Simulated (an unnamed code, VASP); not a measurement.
## One calculation of Si48H18O, two programs

```xyz
67
Lattice="7.6806 7.6806 0.0000 -7.6806 7.6806 0.0000 0.0000 0.0000 23.4276" Properties=species:S:1:pos:R:3 pbc="T T T"
Si    3.0817    7.6555    9.5486
Si    1.0778   11.5267    9.6074
Si   -6.7556    7.7154    9.5780
Si    0.8693    3.8177   10.0868
Si    3.3070   11.5444   10.3279
Si   -4.3711    7.7092    9.9502
Si    3.2922    3.7647   10.4062
Si    0.8170    7.6579    9.7759
Si    3.7668    9.7527    8.8329
Si    0.0358   13.4464    8.7820
Si    0.0722    2.0095    8.7882
Si    0.0929    5.6750    8.8368
Si   -3.9129    5.6859    8.8634
Si   -3.9523    9.7142    8.8173
Si    3.7508    5.5410    8.8871
Si    0.0492    9.5903    8.7902
Si   -1.9313    1.9459    7.5585
Si   -5.7007    5.8007    7.3432
Si    1.9379    1.9104    7.3302
Si    1.9293    5.7438    7.3822
Si   -1.9178    5.7351    7.5969
Si   -1.9618    9.6231    7.5605
Si    5.7032    5.7288    7.5594
Si    1.9445    9.5992    7.3412
Si    5.7354    7.6764    6.1996
Si    1.9364   11.5422    6.0392
Si   -5.7724    7.6934    6.0115
Si    1.9256    3.8386    6.0280
Si   -1.9092    3.8502    6.1606
Si   -1.9255    7.6737    6.2071
Si   -1.9048   11.5162    6.1507
Si    1.9030    7.6579    6.0574
Si    3.8467    7.6791    4.7563
Si   -0.0074   11.5250    4.7403
Si   -0.0523   -0.0018    4.7521
Si   -0.0166    3.8425    4.7376
Si   -3.8053    3.8461    4.7375
Si   -3.8105    7.6798    4.7492
Si    3.8712    3.8356    4.7352
Si   -0.0390    7.6765    4.7599
Si    3.8403    9.6007    3.4089
Si    0.0000   13.4410    3.4089
Si    0.0000    1.9201    3.4089
Si    0.0000    5.7604    3.4089
Si   -3.8403    5.7604    3.4089
Si   -3.8403    9.6007    3.4089
Si    3.8403    5.7604    3.4089
Si    0.0000    9.6007    3.4089
H     5.0174    9.6007    2.5000
H     2.6632    9.6007    2.5000
H     1.1771   13.4410    2.5000
H    -1.1771   13.4410    2.5000
H     1.1771    1.9201    2.5000
H    -1.1771    1.9201    2.5000
H     1.1771    5.7604    2.5000
H    -1.1771    5.7604    2.5000
H    -2.6632    5.7604    2.5000
H    -5.0174    5.7604    2.5000
H    -2.6632    9.6007    2.5000
H    -5.0174    9.6007    2.5000
H     5.0174    5.7604    2.5000
H     2.6632    5.7604    2.5000
H     1.1771    9.6007    2.5000
H    -1.1771    9.6007    2.5000
H    -3.8309    8.6101   11.9345
H     0.1640    3.7715   11.4150
O    -3.8674    7.7195   11.5426
```

Alike in both runs: task single point; functional PBE; dispersion D3(BJ); k mesh 1 × 1 × 1; occupations gaussian, width 0.03 eV; no spin polarisation.

```csv
,VASP,unnamed code
version,VASP 6.6.1,unnamed code
potentials or method,"VASP PAW PBE potentials, release 64 (Si, H, O)","scalar-relativistic, plane waves, PAW"
plane-wave cutoff (eV),520,550
valence electrons in the cell,216,216
```

|  | VASP | unnamed code | unnamed code less VASP |
| --- | --- | --- | --- |
| rms of the force components (eV/Å) | 0.094 | 0.092 | -0.0025 |

Time and hardware:

- unnamed code: 6.8 s of wall time on 1 NVIDIA H100 GPU, with 4 threads of an AMD EPYC 7R13 (Zen 3).

Each run was timed once on a shared host, so it is rough. A time includes anything else that the run computed. The unnamed code was a development build. These times show the scale of the cost.
